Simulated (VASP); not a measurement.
# Fe (Im-3m) in VASP: further runs

The runs below take Fe through single point, with PBEsol.

Program: VASP 6.6.1. These are calculated values, not measurements. Logs are shortened: lines on timing, memory, paths and dates and some standing lists are left out, and cuts for length are marked.

### Step 1. The cell of the first run

The structure is cubic, space group Im-3m (No. 229). The conventional cell has a = 2.689 Å, b = 2.689 Å, c = 2.689 Å, α = 90.00°, β = 90.00°, γ = 90.00°. Fe (site symmetry m-3m) has 14 Fe at 2.33 to 2.69 Å within 3.1 Å.

### Step 2. Single point, PBEsol

The input, INCAR:

```
SYSTEM = Fe
ALGO = Normal ; EDIFF = 1E-6
ENCUT = 600 ; GGA = PS
GGA_COMPAT = .False. ; ISIF = 2
ISMEAR = 0 ; LASPH = .True.
LCHARG = .False. ; LREAL = .False.
LWAVE = .False. ; NBANDS = 10
NELM = 120 ; PREC = Accurate
SIGMA = 0.1
```

The input, KPOINTS:

```
k-points
0
Gamma
  10 10 10
  0 0 0
```

The input, POSCAR:

```
Fe
1.0
   -1.3442634646      1.3442634646      1.3442634646
    1.3442634646     -1.3442634646      1.3442634646
    1.3442634646      1.3442634646     -1.3442634646
Fe
1
Direct
    0.0000000000      0.0000000000      0.0000000000
```

Potentials or basis: VASP PAW PBE potentials, release 64 (Fe).

Command:

```sh
$ cat potpaw_PBE.64/Fe/POTCAR > POTCAR
$ mpirun -np 1 vasp_std > vasp.out
```

OUTCAR:

```text
SYSTEM = Fe
   EDIFF = 1E-6
   ENCUT = 600
   GGA = PS
   ISIF = 2
   ISMEAR = 0
   LASPH = .True.
   LREAL = .False.
   NELM = 120
   PREC = Accurate

 ion  position               nearest neighbor table
   1  0.000  0.000  0.000-

  LATTYP: Found a body centered cubic cell.
 ALAT       =     2.6885269292

  Lattice vectors:

 A1 = (  -1.3442634646,   1.3442634646,   1.3442634646)
 A2 = (   1.3442634646,  -1.3442634646,   1.3442634646)
 A3 = (   1.3442634646,   1.3442634646,  -1.3442634646)

Analysis of symmetry for initial positions (statically):
=====================================================================
 Subroutine PRICEL returns:
 Original cell was already a primitive cell.

 Routine SETGRP: Setting up the symmetry group for a
 body centered cubic supercell.

 Subroutine GETGRP returns: Found 48 space group operations
 (whereof 48 operations were pure point group operations)
 out of a pool of 48 trial point group operations.

The static configuration has the point symmetry O_h .

Analysis of symmetry for dynamics (positions and initial velocities):
=====================================================================
 Subroutine PRICEL returns:
 Original cell was already a primitive cell.

 Routine SETGRP: Setting up the symmetry group for a
 body centered cubic supercell.

 Subroutine GETGRP returns: Found 48 space group operations
 (whereof 48 operations were pure point group operations)
 out of a pool of 48 trial point group operations.

The dynamic configuration has the point symmetry O_h .

 Subroutine INISYM returns: Found 48 space group operations
 (whereof 48 operations are pure point group operations),
 and found     1 'primitive' translations

----------------------------------------------------------------------------------------

                                     Primitive cell

  volume of cell :       9.7166

  direct lattice vectors                    reciprocal lattice vectors
    -1.344263465  1.344263465  1.344263465     0.000000000  0.371950896  0.371950896
     1.344263465 -1.344263465  1.344263465     0.371950896  0.000000000  0.371950896
     1.344263465  1.344263465 -1.344263465     0.371950896  0.371950896  0.000000000

  length of vectors
     2.328332619  2.328332619  2.328332619     0.526018002  0.526018002  0.526018002

  position of ions in fractional coordinates (direct lattice)
     0.000000000  0.000000000  0.000000000
[... 79 lines left out ...]
   NSW    =      0    number of steps for IOM
   IBRION =     -1    ionic relax: 0-MD 1-quasi-New 2-CG
   NFREE  =      0    steps in history (QN), initial steepest desc. (CG)
   ISIF   =      2    stress and relaxation
   ISYM   =      2    0-nonsym 1-usesym 2-fastsym
   POTIM  = 0.5000    time-step for ionic-motion
   TEBEG  =    0.0;   TEEND  =   0.0 temperature during run
   PSTRESS=    0.0 pullay stress
   NELECT =       8.0000    total number of electrons
   NUPDOWN=      -1.0000    fix difference up-down
   EMIN   =  10.00;   EMAX   =-10.00  energy-range for DOS
   EFERMI =   0.00;   METHOD = LEGACY
   ISMEAR =     0;   SIGMA  =   0.10  broadening in eV -4-tet -1-fermi 0-gaus
   EFERMI_NEDOS =   21; number of points for ismear=-14 and -15
   IALGO  =     38    algorithm
   IMIX   =      4    mixing-type and parameters
     AMIX     =   0.40;   BMIX     =  1.00
     AMIX_MAG =   1.60;   BMIX_MAG =  1.00
  volume/ion in A,a.u.               =       9.72        65.57
  Fermi-wavevector in a.u.,A,eV,Ry     =   1.534383  2.899563 32.032619  2.354331
  Thomas-Fermi vector in A             =   2.641319
   LORBIT       =      0    0 simple, 1 ext, 2 COOP (PROOUT), +10 PAW based schemes
   GGA     = PS    functional components
   LHFCALC =     F    Hartree Fock is set to
   AEXX    =    0.0000 exact exchange contribution
   IVDW    =     0    specifies the selected vdW correction
   LEPSILON=     F    determine dielectric tensor
   LRPA    =     F    only Hartree local field effects (RPA)
 non-spin polarized calculation
 Gauss-broadening in eV      SIGMA  =   0.10
  energy-cutoff  :      600.00
  volume of cell :        9.72
 maximum number of plane-waves:       335
   NGX =  9   NGY =  9   NGZ =  9

 number of electron       8.0000005 magnetization

 Free energy of the ion-electron system (eV)
  ---------------------------------------------------
  ext. energy  EPLUGINS =         0.00000000
  ---------------------------------------------------
  free energy    TOTEN  =        -8.51166150 eV

  energy without entropy =       -8.49522872  energy(sigma->0) =       -8.50344511

 E-fermi :   7.4473     XC(G=0): -14.2275

 val. band max:        7.4399148102   @ k =   0.3000   0.1000   0.1000
 cond. band min:       7.4487342420   @ k =   0.2000   0.2000   0.1000
 fundamental gap:      0.0088194319
 Fermi energy:         7.4473352311

 k-point     1 :       0.0000    0.0000    0.0000
  band No.  band energies     occupation
      1      -1.9372      2.00000
      2       5.4665      2.00000
      3       5.4665      2.00000
      4       5.4665      2.00000
      5       7.3893      1.58818
      6       7.3893      1.58818
      7      33.8726      0.00000
      8      33.8726      0.00000
      9      33.8726      0.00000
     10      40.2198      0.00000
[... 287 lines left out ...]
 k-point    24 :      -0.3000    0.3000    0.1000
  band No.  band energies     occupation
      1       1.6674      2.00000
      2       4.7766      2.00000
      3       5.0950      2.00000
      4       6.7578      2.00000
      5       7.5507      0.14378
      6       8.0248      0.00000
      7      23.2357      0.00000
      8      28.8158      0.00000
      9      30.1156      0.00000
     10      36.7259      0.00000

 [... further k-points ...]

------------------------ aborting loop because EDIFF is reached ----------------------------------------

  FORCE on cell =-STRESS in cart. coord.  units (eV):
  Direction    XX          YY          ZZ          XY          YZ          ZX
  --------------------------------------------------------------------------------------
  -------------------------------------------------------------------------------------
  Total        0.7262444      0.7262444      0.7262444      0.0000000      0.0000000     -0.0000000
  in kB      119.7512924    119.7512924    119.7512924      0.0000000      0.0000000     -0.0000000
  external PRESSURE =     119.7512924 kB  Pullay stress =       0.0000000 kB

 VOLUME and BASIS-vectors are now :
 -----------------------------------------------------------------------------
  energy-cutoff  :      600.00
  volume of cell :        9.72
      direct lattice vectors                 reciprocal lattice vectors
    -1.344263465  1.344263465  1.344263465     0.000000000  0.371950896  0.371950896
     1.344263465 -1.344263465  1.344263465     0.371950896  0.000000000  0.371950896
     1.344263465  1.344263465 -1.344263465     0.371950896  0.371950896  0.000000000

 POSITION                                       TOTAL-FORCE (eV/Angst)
 -----------------------------------------------------------------------------------
      0.00000      0.00000      0.00000         0.000000      0.000000     -0.000000
 -----------------------------------------------------------------------------------
    total drift:                                0.000000     -0.000000      0.000000

  FREE ENERGIE OF THE ION-ELECTRON SYSTEM (eV)
  ---------------------------------------------------
  free  energy   TOTEN  =        -8.5116614955 eV

  energy  without entropy=       -8.4952287180  energy(sigma->0) =       -8.50344511
```

It took 6.6 s on 1 thread of Intel Xeon 8481C, shared host; peak memory 0.12 GiB.

Results:

```yaml
Free_energy: -8.5117 eV
Pressure: 12.0 GPa
Band_gap_on_the_k_mesh: zero (bands 4 and 5 overlap by 2.13 eV)
```

Levels at points of the mesh, in eV from the Fermi level:
| k point | band 2 | band 3 | band 4 | band 5 | band 6 | band 7 |
| --- | --- | --- | --- | --- | --- | --- |
| (0.00, 0.00, 0.00) | -1.98 | -1.98 | -1.98 | -0.06 | -0.06 | 26.43 |
| (0.50, 0.00, 0.00) | -3.44 | -0.06 | 0.23 | 0.49 | 1.56 | 9.35 |
| (0.50, 0.50, 0.50) | -5.23 | 1.19 | 1.19 | 1.19 | 11.16 | 11.16 |

Caveat: the cell stands under pressure; the PAW data sets were made with another functional, which shifts forces and pressure a little; the run has no spin polarisation. Spin polarisation is off, so any magnetic state and its effect on volume and gap are missing.

### Step 3. Single point, PBEsol

The input, INCAR:

```
SYSTEM = Fe
ALGO = Normal
EDIFF = 1E-6
ENCUT = 600
GGA = PS
GGA_COMPAT = .False.
ISIF = 2
ISMEAR = 0
LASPH = .True.
LCHARG = .False.
LREAL = .False.
LWAVE = .False.
NBANDS = 10
NELM = 120
PREC = Accurate
SIGMA = 0.1
```

The input, KPOINTS:

```
k-points
0
Gamma
  22 22 22
  0 0 0
```

The input, POSCAR:

```
Fe
1.0
   -1.3441233039      1.3441233039      1.3441233039
    1.3441233039     -1.3441233039      1.3441233039
    1.3441233039      1.3441233039     -1.3441233039
Fe
1
Direct
    0.0000000000      0.0000000000      0.0000000000
```

Potentials or basis: VASP PAW PBE potentials, release 64 (Fe).

Command:

```sh
$ cat potpaw_PBE.64/Fe/POTCAR > POTCAR
$ mpirun -np 1 vasp_std > vasp.out
```

Run time: 21 s. Hardware: 1 thread of Intel Xeon 8481C, shared host; peak memory 0.16 GiB.

The run converged. Its results:

| Item | Value |
| --- | --- |
| Free energy | -8.5146 eV |
| Pressure | 11.9 GPa |
| Band gap on the k mesh | zero (bands 4 and 5 overlap by 2.37 eV) |

Levels at points of the mesh, in eV from the Fermi level:
```tsv
k point	band 2	band 3	band 4	band 5	band 6	band 7
(0.00, 0.00, 0.00)	-2.00	-2.00	-2.00	-0.07	-0.07	26.41
(0.50, 0.00, 0.00)	-3.47	-0.08	0.22	0.48	1.53	9.33
(0.50, 0.50, 0.50)	-5.25	1.17	1.17	1.17	11.15	11.15
```

Caveat: the cell stands under pressure; the PAW data sets were made with another functional, which shifts forces and pressure a little; the run has no spin polarisation.
